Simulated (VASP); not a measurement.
# CdBr in VASP: further runs

The runs below take CdBr through single point, with PBE.

All numbers are computed with VASP 6.6.1; they aren't measurements. Logs are shortened: lines on timing, memory, paths and dates and some standing lists are left out, and cuts for length are marked.

### Step 1. The cell of the first run

Symmetry: P4/mmm, No. 123, tetragonal system. Conventional cell: a = 3.407 Å, b = 3.407 Å, c = 4.907 Å, α = 90.00°, β = 90.00°, γ = 90.00°. Within 4.5 Å of Cd (site symmetry 4/mmm) lie 4 Cd at 3.41 Å and 8 Br at 3.44 Å. Within 4.5 Å of Br (site symmetry 4/mmm) lie 4 Br at 3.41 Å and 8 Cd at 3.44 Å.

### Step 2. Single point, PBE (28.49 Å³/atom)

Contents of INCAR:

```
PREC = Accurate
ENCUT = 520
EDIFF = 1E-7
ISMEAR = -1
SIGMA = 0.05
LREAL = F
LASPH = T
NELM = 100
ALGO = Normal
ISIF = 2
LWAVE = F
LCHARG = T
GGA = PE
LELF = T
LVHAR = T
NBANDS = 16
```

Contents of KPOINTS:

```
regular mesh
0
Gamma
  8 8 6
```

Contents of POSCAR:

```
CdBr
1.0
    3.4074892364      0.0000000000      0.0000000000
    0.0000000000      3.4074892364      0.0000000000
    0.0000000000      0.0000000000      4.9074542872
Cd Br
1 1
Direct
    0.0000000000      0.0000000000      0.0000000000
    0.5000000000      0.5000000000      0.5000000000
```

Potentials or basis: VASP PAW PBE potentials, release 64 (Cd, Br).

Run with:

```sh
$ cat potpaw_PBE.64/Cd/POTCAR potpaw_PBE.64/Br/POTCAR > POTCAR
$ mpirun -np 1 vasp_std > vasp.out
```

OUTCAR:

```text
PREC = Accurate
   ENCUT = 520
   EDIFF = 1E-7
   ISMEAR = -1
   LREAL = F
   LASPH = T
   NELM = 100
   ISIF = 2
   GGA = PE

 ion  position               nearest neighbor table
   1  0.000  0.000  0.000-
   2  0.500  0.500  0.500-

  LATTYP: Found a simple tetragonal cell.
 ALAT       =     3.4074892364
 C/A-ratio  =     1.4401965631

  Lattice vectors:

 A1 = (   3.4074892364,   0.0000000000,   0.0000000000)
 A2 = (   0.0000000000,   3.4074892364,   0.0000000000)
 A3 = (   0.0000000000,   0.0000000000,   4.9074542872)

Analysis of symmetry for initial positions (statically):
=====================================================================
 Subroutine PRICEL returns:
 Original cell was already a primitive cell.

 Routine SETGRP: Setting up the symmetry group for a
 simple tetragonal supercell.

 Subroutine GETGRP returns: Found 16 space group operations
 (whereof 16 operations were pure point group operations)
 out of a pool of 16 trial point group operations.

The static configuration has the point symmetry D_4h.

Analysis of symmetry for dynamics (positions and initial velocities):
=====================================================================
 Subroutine PRICEL returns:
 Original cell was already a primitive cell.

 Routine SETGRP: Setting up the symmetry group for a
 simple tetragonal supercell.

 Subroutine GETGRP returns: Found 16 space group operations
 (whereof 16 operations were pure point group operations)
 out of a pool of 16 trial point group operations.

The dynamic configuration has the point symmetry D_4h.

 Subroutine INISYM returns: Found 16 space group operations
 (whereof 16 operations are pure point group operations),
 and found     1 'primitive' translations

----------------------------------------------------------------------------------------

                                     Primitive cell

  volume of cell :      56.9804

  direct lattice vectors                    reciprocal lattice vectors
     3.407489236  0.000000000  0.000000000     0.293471213  0.000000000  0.000000000
     0.000000000  3.407489236  0.000000000     0.000000000  0.293471213  0.000000000
     0.000000000  0.000000000  4.907454287     0.000000000  0.000000000  0.203771638

  length of vectors
     3.407489236  3.407489236  4.907454287     0.293471213  0.293471213  0.203771638

  position of ions in fractional coordinates (direct lattice)
     0.000000000  0.000000000  0.000000000
[... 77 lines left out ...]
   NELM   =    100;   NELMIN=  2; NELMDL= -5     # of ELM steps
   EDIFF  = 0.1E-06   stopping-criterion for ELM
   LREAL  =      F    real-space projection
   EDIFFG = 0.1E-05   stopping-criterion for IOM
   NSW    =      0    number of steps for IOM
   IBRION =     -1    ionic relax: 0-MD 1-quasi-New 2-CG
   NFREE  =      0    steps in history (QN), initial steepest desc. (CG)
   ISIF   =      2    stress and relaxation
   ISYM   =      2    0-nonsym 1-usesym 2-fastsym
   POTIM  = 0.5000    time-step for ionic-motion
   TEBEG  =    0.0;   TEEND  =   0.0 temperature during run
   PSTRESS=    0.0 pullay stress
   NELECT =      19.0000    total number of electrons
   NUPDOWN=      -1.0000    fix difference up-down
   EMIN   =  10.00;   EMAX   =-10.00  energy-range for DOS
   EFERMI =   0.00;   METHOD = LEGACY
   ISMEAR =    -1;   SIGMA  =   0.05  broadening in eV -4-tet -1-fermi 0-gaus
   EFERMI_NEDOS =   21; number of points for ismear=-14 and -15
   IALGO  =     38    algorithm
   IMIX   =      4    mixing-type and parameters
     AMIX     =   0.40;   BMIX     =  1.00
     AMIX_MAG =   1.60;   BMIX_MAG =  1.00
  volume/ion in A,a.u.               =      28.49       192.26
  Fermi-wavevector in a.u.,A,eV,Ry     =   1.135231  2.145276 17.534504  1.288750
  Thomas-Fermi vector in A             =   2.271936
   LORBIT       =      0    0 simple, 1 ext, 2 COOP (PROOUT), +10 PAW based schemes
   GGA     = PE    functional components
   LHFCALC =     F    Hartree Fock is set to
   AEXX    =    0.0000 exact exchange contribution
   IVDW    =     0    specifies the selected vdW correction
   LEPSILON=     F    determine dielectric tensor
   LRPA    =     F    only Hartree local field effects (RPA)
 non-spin polarized calculation
  energy-cutoff  :      520.00
  volume of cell :       56.98
 maximum number of plane-waves:      1570
 NGX is ok and might be reduce to    28
   NGX = 13   NGY = 13   NGZ = 19

 number of electron      18.9999995 magnetization

 Free energy of the ion-electron system (eV)
  ---------------------------------------------------
  ext. energy  EPLUGINS =         0.00000000
  ---------------------------------------------------
  free energy    TOTEN  =        -2.43077061 eV

  energy without entropy =       -2.41636033  energy(sigma->0) =       -2.42356547

 E-fermi :   1.1945     XC(G=0):  -9.2245

 val. band max:        1.1638087401   @ k =   0.3750   0.1250   0.1667
 cond. band min:       1.2154217841   @ k =   0.3750   0.2500   0.3333
 fundamental gap:      0.0516130441
 Fermi energy:         1.1945114145

 k-point     1 :       0.0000    0.0000    0.0000
  band No.  band energies     occupation
      1     -13.4065      2.00000
      2      -7.3049      2.00000
      3      -7.0650      2.00000
      4      -6.7953      2.00000
      5      -6.7953      2.00000
      6      -6.7633      2.00000
[... 433 lines left out ...]
      3      -7.0278      2.00000
      4      -6.9516      2.00000
      5      -6.8097      2.00000
      6      -6.7657      2.00000
[... 8 lines left out ...]
     15      11.8516      0.00000
     16      12.8775      0.00000

 [... further k-points ...]

------------------------ aborting loop because EDIFF is reached ----------------------------------------

  FORCE on cell =-STRESS in cart. coord.  units (eV):
  Direction    XX          YY          ZZ          XY          YZ          ZX
  --------------------------------------------------------------------------------------
  -------------------------------------------------------------------------------------
  Total        0.7720236      0.7720236     -2.5496451      0.0000000      0.0000000      0.0000000
  in kB       21.7078050     21.7078050    -71.6910695      0.0000000      0.0000000      0.0000000
  external PRESSURE =      -9.4251532 kB  Pullay stress =       0.0000000 kB

 VOLUME and BASIS-vectors are now :
 -----------------------------------------------------------------------------
  energy-cutoff  :      520.00
  volume of cell :       56.98
      direct lattice vectors                 reciprocal lattice vectors
     3.407489236  0.000000000  0.000000000     0.293471213  0.000000000  0.000000000
     0.000000000  3.407489236  0.000000000     0.000000000  0.293471213  0.000000000
     0.000000000  0.000000000  4.907454287     0.000000000  0.000000000  0.203771638

 POSITION                                       TOTAL-FORCE (eV/Angst)
 -----------------------------------------------------------------------------------
      0.00000      0.00000      0.00000         0.000000      0.000000      0.000000
      1.70374      1.70374      2.45373         0.000000      0.000000      0.000000
 -----------------------------------------------------------------------------------
    total drift:                               -0.000000      0.000000      0.000000

  FREE ENERGIE OF THE ION-ELECTRON SYSTEM (eV)
  ---------------------------------------------------
  free  energy   TOTEN  =        -2.4307706124 eV

  energy  without entropy=       -2.4163603300  energy(sigma->0) =       -2.42356547
```

OSZICAR:

```text
N       E                     dE             d eps       ncg     rms          rms(c)
DAV:   1     0.120124146874E+03    0.12012E+03   -0.90765E+03  1944   0.104E+03
DAV:   2     0.216880675567E+01   -0.11796E+03   -0.11143E+03  2272   0.258E+02
DAV:   3    -0.300416469641E+01   -0.51730E+01   -0.51620E+01  2280   0.554E+01
DAV:   4    -0.302438869386E+01   -0.20224E-01   -0.20223E-01  2440   0.353E+00
DAV:   5    -0.302448644193E+01   -0.97748E-04   -0.97748E-04  2320   0.224E-01    0.462E+00
DAV:   6    -0.248643406420E+01    0.53805E+00   -0.62183E-01  2360   0.691E+00    0.274E+00
DAV:   7    -0.243675799234E+01    0.49676E-01   -0.13620E-01  2352   0.224E+00    0.126E+00
DAV:   8    -0.243101473469E+01    0.57433E-02   -0.16328E-02  2296   0.117E+00    0.271E-01
DAV:   9    -0.243076338685E+01    0.25135E-03   -0.19913E-03  2272   0.340E-01    0.963E-02
DAV:  10    -0.243075240158E+01    0.10985E-04   -0.18385E-04  2168   0.115E-01    0.618E-02
DAV:  11    -0.243077138520E+01   -0.18984E-04   -0.42390E-05  2232   0.509E-02    0.980E-03
DAV:  12    -0.243077068126E+01    0.70394E-06   -0.26668E-06  2336   0.146E-02    0.407E-03
DAV:  13    -0.243077061237E+01    0.68883E-07   -0.26014E-07  2088   0.425E-03
   1 F= -.24307706E+01 E0= -.24235655E+01  d E =-.144103E-01
```

stdout:

```text
POSCAR found type information on POSCAR CdBr
 POSCAR found :  2 types and       2 ions
 scaLAPACK will be used
 LDA part: xc-table for (Slater+PW92), standard interpolation
 POSCAR, INCAR and KPOINTS ok, starting setup
 FFT: planning ... GRIDC
 FFT: planning ... GRID_SOFT
 FFT: planning ... GRID
 WAVECAR not read
 entering main loop
```

It took 35 s on 1 thread of AMD EPYC 9R45 (Zen 5), shared host; peak memory 0.18 GiB.

Results:

| Item | Value |
| --- | --- |
| Free energy | -2.4308 eV |
| Pressure | -0.9 GPa |
| Band gap on the k mesh | zero (an odd number of electrons rules out a gap without spin polarisation) |

Levels at points of the mesh, in eV from the Fermi level:
```csv
k point,band 6,band 7,band 8,band 9,band 10,band 11,band 12,band 13
"(0.00, 0.00, 0.00)",-7.96,-3.35,-3.34,-0.64,-0.64,6.69,6.78,8.23
"(0.50, 0.00, 0.00)",-7.97,-4.45,-2.11,-0.14,0.68,0.86,3.92,8.94
"(0.50, 0.50, 0.00)",-7.80,-3.30,-3.30,-1.76,0.98,3.79,3.79,6.59
"(0.00, 0.00, 0.50)",-7.96,-5.58,-0.50,-0.50,0.79,3.08,8.17,8.17
"(0.50, 0.00, 0.50)",-7.92,-3.99,-3.40,-1.38,-0.15,3.51,6.96,8.51
"(0.50, 0.50, 0.50)",-7.80,-2.87,-2.87,-1.93,1.79,2.16,2.16,3.71
```

Caveat: an odd number of electrons without spin polarisation forces a metal; a magnetic or distorted state may lie lower.

### Step 3. Single point, PBE (29.04 Å³/atom)

This run uses another cell than the first one, of 29.04 Å³/atom.

Contents of INCAR:

```
SYSTEM = CdBr
PREC = Accurate
ENCUT = 520
EDIFF = 1E-6
ISMEAR = -1
SIGMA = 0.05
LREAL = .FALSE.
LASPH = .TRUE.
NELM = 80
ALGO = Normal
ISIF = 2
LWAVE = .FALSE.
LCHARG = .FALSE.
GGA = PE
NBANDS = 16
```

Contents of KPOINTS:

```
Automatic mesh
0
G
  8 8 6
  0 0 0
```

Contents of POSCAR:

```
CdBr
1.0
    3.4291935747      0.0000000000      0.0000000000
    0.0000000000      3.4291935747      0.0000000000
    0.0000000000      0.0000000000      4.9387128006
Cd Br
1 1
Direct
    0.0000000000      0.0000000000      0.0000000000
    0.5000000000      0.5000000000      0.5000000000
```

Potentials or basis: VASP PAW PBE potentials, release 64 (Cd, Br).

Run with:

```sh
$ cat potpaw_PBE.64/Cd/POTCAR potpaw_PBE.64/Br/POTCAR > POTCAR
$ mpirun -np 1 vasp_std > vasp.out
```

It took 31 s on 1 thread of AMD EPYC 9R45 (Zen 5), shared host; peak memory 0.18 GiB.

Results (log left out):

| Item | Value |
| --- | --- |
| Free energy | -2.4229 eV |
| Pressure | -1.4 GPa |
| Band gap on the k mesh | zero (an odd number of electrons rules out a gap without spin polarisation) |

Stress tensor (GPa, compression positive):
```
 1.62  0.00  0.00
 0.00  1.62  0.00
 0.00  0.00 -7.38
```

Levels at points of the mesh, in eV from the Fermi level:
```csv
k point,band 5,band 6,band 7,band 8,band 9,band 10,band 11,band 12,band 13,band 14
"(0.00, 0.00, 0.00)",-7.97,-7.94,-3.30,-3.24,-0.61,-0.61,6.70,6.70,8.26,9.47
"(0.50, 0.00, 0.00)",-7.96,-7.95,-4.34,-2.06,-0.13,0.65,0.91,3.96,8.95,9.82
"(0.50, 0.50, 0.00)",-7.94,-7.79,-3.19,-3.19,-1.70,0.97,3.78,3.78,6.58,7.14
"(0.00, 0.00, 0.50)",-7.98,-7.94,-5.45,-0.48,-0.48,0.76,3.08,8.13,8.13,8.56
"(0.50, 0.00, 0.50)",-7.95,-7.90,-3.86,-3.30,-1.35,-0.14,3.48,6.89,8.46,10.98
"(0.50, 0.50, 0.50)",-7.92,-7.79,-2.79,-2.79,-1.88,1.74,2.20,2.20,3.78,9.22
```

Caveat: an odd number of electrons without spin polarisation forces a metal; a magnetic or distorted state may lie lower.

(Continued in part 2 of 2.)
